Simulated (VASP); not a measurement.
# Ge2Sb2Te5 (P1) in VASP: a series of runs, part 2 of 2

VASP 6.6.1. The steps go on from the part before.

### 3 Single point, PBE

The input, INCAR:

```
  ALGO = Normal
  EDIFF = 1E-7
  ENCUT = 520
  GGA = PE
  ISIF = 2
  ISMEAR = 0
  LASPH = True
  LCHARG = False
  LREAL = Auto
  LUSENCCL = False
  LWAVE = False
  NBANDS = 237
  NELM = 80
  PREC = Accurate
  SIGMA = 0.03
```

The input, KPOINTS:

```
k-points
0
Gamma
  2 2 2
```

The input, POSCAR:

```
Ge2Sb2Te5
1.0
    0.0055410509     -0.0090328529    -12.0524111993
   -8.9948373588      8.9795763196      0.0109304278
    5.9886155364      8.9679901409     -3.0090986856
Te Ge Sb
30 12 12
Direct
    0.8987721118      0.2614274926      0.3916107016
    0.7946596090      0.1974619254      0.8069715243
    0.7088037406      0.1345270597      0.2033804235
    0.6037082012      0.0679584860      0.5950004562
    0.5072087253      0.0010603937     -0.0127138307
    0.8985695471      0.6053269830      0.3984840045
    0.8007899879      0.5334767977      0.8056274349
    0.7015396875      0.4722259335      0.2018775890
    0.5967831945      0.4087801451      0.5977522265
    0.5112863904      0.3400104136     -0.0101770846
    0.4075761673      0.2749360280      0.3999038737
    0.3085411775      0.2053006316      0.7880531489
    0.2021219018      0.1281875209      0.1996388383
    0.1006766304      0.0538630911      0.6035088304
   -0.0065196319      0.0175723709      0.0507517886
    0.9049434347      0.9230087379      0.3989076522
    0.8066224175      0.8552119891      0.8005018691
    0.7031925554      0.7876131806      0.2102525512
    0.6088898063      0.7210895228      0.5894175399
    0.5007931576      0.6523362602     -0.0100636196
    0.4067987056      0.5992841457      0.4029020253
    0.3024126547      0.5405050464      0.7911118228
    0.2033453334      0.4719632087      0.1987301260
    0.1034840645      0.3995256591      0.6089604064
   -0.0018659481      0.3384305618      0.0035778250
    0.4061088308      0.9224836353      0.3977116978
    0.2940233603      0.8570997043      0.7915265556
    0.1972632277      0.7979619456      0.1931082478
    0.1018077321      0.7394158429      0.6086299317
   -0.0007476440      0.6663143024      0.0014736173
    0.5488563760      0.2212461309      0.7879408217
    0.1415887149      0.9262409689      0.4033399659
    0.4434282340      0.4790311286      0.2089131756
    0.3442214401      0.4141751015      0.5992904322
    0.6463612737      0.9089365363      0.4065837094
    0.2379197948      0.6620349493     -0.0053286933
    0.0370203073      0.5319000315      0.8100566931
    0.9408094243      0.4858191929      0.2018599595
    0.7451964547      0.3438991152      0.0170027246
    0.6468881550      0.2944729148      0.4002283938
    0.9420352836      0.7955101073      0.1908422408
    0.8526150071      0.7365426263      0.6021109903
    0.4577743052      0.1358568254      0.1950268615
    0.3560089731      0.0571135774      0.5837492646
    0.2526551261      0.9931626508     -0.0215272009
    0.2552948636      0.3495018693     -0.0087259786
    0.1363609193      0.2564643700      0.4023817975
    0.0376189848      0.1955447847      0.8225257981
    0.8478626521      0.0561692650      0.6020914316
    0.7525369380     -0.0094280797      0.0230998377
    0.5622776596      0.8528117325      0.7767348641
    0.4522516871      0.7884726701      0.1683168680
    0.1488800462      0.6104567631      0.4210897417
    0.8419482499      0.4063724191      0.6059781273
```

Potentials or basis: VASP PAW PBE potentials, release 64 (Te, Ge_d, Sb).

Launch:

```bash
> cat potpaw_PBE.64/Te/POTCAR potpaw_PBE.64/Ge_d/POTCAR potpaw_PBE.64/Sb/POTCAR > POTCAR
> mpirun -np 1 vasp_std > vasp.out
```

OUTCAR:

```text
EDIFF = 1E-7
   ENCUT = 520
   GGA = PE
   ISIF = 2
   ISMEAR = 0
   LASPH = True
   LREAL = Auto
   NELM = 80
   PREC = Accurate

 ion  position               nearest neighbor table
   1  0.899  0.261  0.392-  47 2.90  40 3.04  49 3.11  38 3.17  54 3.22
   2  0.795  0.197  0.807-  48 2.98  31 3.04  54 3.08  49 3.11  50 3.16  39 3.20
   3  0.709  0.135  0.203-  50 2.92  39 3.01  43 3.05  40 3.22  35 3.25
   4  0.604  0.068  0.595-  49 2.97  44 3.03  51 3.04  31 3.12  35 3.13  40 3.22
   5  0.507  0.001  0.987-  52 3.01  43 3.07  50 3.09  45 3.10  31 3.18  51 3.22
   6  0.899  0.605  0.398-  38 2.84  41 2.96  42 3.01  54 3.03  53 3.10
   7  0.801  0.533  0.806-  37 2.86  54 2.93  39 2.98  42 3.05
   8  0.702  0.472  0.202-  40 2.79  39 2.81  38 2.89  33 3.09
   9  0.597  0.409  0.598-  40 2.80  31 2.83  54 2.98  34 3.04
  10  0.511  0.340  0.990-  31 2.88  39 2.92  43 3.07  46 3.08  33 3.22
  11  0.408  0.275  0.400-  40 2.90  33 2.99  34 3.04  44 3.08  43 3.09  47 3.27
  12  0.309  0.205  0.788-  31 2.90  34 3.02  45 3.06  46 3.12  44 3.17  48 3.18
  13  0.202  0.128  0.200-  47 2.98  32 3.04  43 3.07  45 3.20  46 3.24
  14  0.101  0.054  0.604-  32 2.94  44 3.03  47 3.03  49 3.05  48 3.24
  15  0.993  0.018  0.051-  41 2.94  48 3.01  50 3.03  45 3.04
  16  0.905  0.923  0.399-  32 2.87  42 2.90  41 3.02  49 3.02  35 3.10
[... 328 lines left out ...]
      5     -18.7566      2.00000
      6     -18.7530      2.00000
[... 1741 lines left out ...]
    215       7.3632      0.00000
    216       7.4133      0.00000
 [bands above 216 left out]

------------------------ aborting loop because EDIFF is reached ----------------------------------------

  FORCE on cell =-STRESS in cart. coord.  units (eV):
  Direction    XX          YY          ZZ          XY          YZ          ZX
  --------------------------------------------------------------------------------------
  -------------------------------------------------------------------------------------
  Total       22.2549111     22.3206181     22.0930673      0.0296574     -0.0238804     -0.0024564
  in kB       22.0042304     22.0691973     21.8442096      0.0293233     -0.0236114     -0.0024288
  external PRESSURE =      21.9725458 kB  Pullay stress =       0.0000000 kB

 VOLUME and BASIS-vectors are now :
 -----------------------------------------------------------------------------
  energy-cutoff  :      520.00
  volume of cell :     1620.43
      direct lattice vectors                 reciprocal lattice vectors
     0.005541051 -0.009032853-12.052411199    -0.016735346 -0.016662797 -0.082966155
    -8.994837359  8.979576320  0.010930428    -0.066718765  0.044531751 -0.000064049
     5.988615536  8.967990141 -3.009098686     0.066788106  0.066901638 -0.000019435

 POSITION                                       TOTAL-FORCE (eV/Angst)
 -----------------------------------------------------------------------------------
     -0.00131      5.85135    -12.00791        -0.029019      0.023400      0.038995
      3.06091      9.00286    -12.00366         0.001223      0.025003      0.017435
      0.01185      3.02551     -9.15332         0.012000      0.028317     -0.004649
      2.95530      5.94074     -9.06581        -0.022711     -0.029117      0.011335
      5.90575      8.85891     -9.08392        -0.010217     -0.007577     -0.007258
     -3.05347      9.00106    -12.02239        -0.011423     -0.015208      0.017845
[... 46 lines left out ...]
     -2.96839      9.25663     -3.05479        -0.001992     -0.012504     -0.008030
     -0.02162      9.07585    -11.96651         0.000995      0.000189      0.016639
 -----------------------------------------------------------------------------------
    total drift:                               -0.012999     -0.004125     -0.003567

  FREE ENERGIE OF THE ION-ELECTRON SYSTEM (eV)
  ---------------------------------------------------
  free  energy   TOTEN  =      -201.5387160789 eV

  energy  without entropy=     -201.5386450885  energy(sigma->0) =     -201.53868058
```

stdout:

```text
Offloading initialized ...    1 GPUs detected
 POSCAR found type information on POSCAR TeGeSb
 POSCAR found :  3 types and      54 ions
 scaLAPACK will be used selectively (only on CPU)
 LDA part: xc-table for (Slater+PW92), standard interpolation
 POSCAR, INCAR and KPOINTS ok, starting setup
 FFT: planning ... GRIDC
 FFT: planning ... GRID_SOFT
 FFT: planning ... GRID
 WAVECAR not read
 entering main loop
```

Wall time 7.1 min (1 × NVIDIA H100 80GB with 1 thread of AMD EPYC 7R13 (Zen 3), shared host); peak memory 3.1 GiB.

What came out:

* Free energy: -201.5387 eV
* Pressure: 2.2 GPa
* Largest force: 0.056 eV/Å
* Band gap on the k mesh: 0.12 eV (least direct gap 0.20 eV)

Forces on the atoms (eV/Å):
```
Te  -0.029  0.023  0.039
Te   0.001  0.025  0.017
Te   0.012  0.028 -0.005
Te  -0.023 -0.029  0.011
Te  -0.010 -0.008 -0.007
Te  -0.011 -0.015  0.018
Te   0.010  0.016 -0.003
Te   0.003 -0.001 -0.011
Te  -0.014 -0.004  0.006
Te  -0.013  0.007 -0.016
Te  -0.027  0.011 -0.024
Te  -0.006  0.000 -0.006
Te   0.016 -0.005  0.007
Te   0.014 -0.022  0.004
Te   0.005 -0.004 -0.003
Te   0.011 -0.010  0.031
Te   0.012 -0.003 -0.004
Te   0.015  0.032  0.005
Te  -0.013 -0.022  0.002
Te   0.011 -0.029  0.000
Te  -0.004  0.000 -0.016
Te  -0.020  0.012  0.000
Te  -0.002  0.012  0.026
Te  -0.005  0.025  0.007
Te  -0.023  0.043  0.028
Te   0.012 -0.013 -0.023
Te   0.008 -0.026 -0.001
Te  -0.006  0.005  0.008
Te  -0.001  0.026  0.004
Te   0.021 -0.008  0.007
Ge   0.001 -0.001 -0.011
Ge   0.009  0.004 -0.012
Ge  -0.013 -0.007 -0.028
Ge  -0.009  0.009 -0.018
Ge  -0.006  0.015 -0.007
Ge  -0.015 -0.010  0.002
Ge  -0.010  0.005 -0.007
Ge   0.010 -0.022  0.007
Ge  -0.006 -0.006 -0.003
Ge   0.011 -0.018 -0.018
Ge   0.000 -0.008  0.013
Ge   0.015  0.004  0.006
Sb   0.004  0.012 -0.011
Sb   0.016  0.002  0.009
Sb   0.000  0.015  0.016
Sb  -0.003 -0.017 -0.003
Sb   0.002 -0.007  0.001
Sb   0.012 -0.011 -0.005
Sb  -0.007 -0.014 -0.019
Sb   0.003 -0.013  0.000
Sb   0.016  0.003  0.003
Sb   0.026  0.013 -0.026
Sb  -0.002 -0.013 -0.008
Sb   0.001  0.000  0.017
```

Caveat: spin-orbit coupling is left out, which moves the levels of the heavy elements.
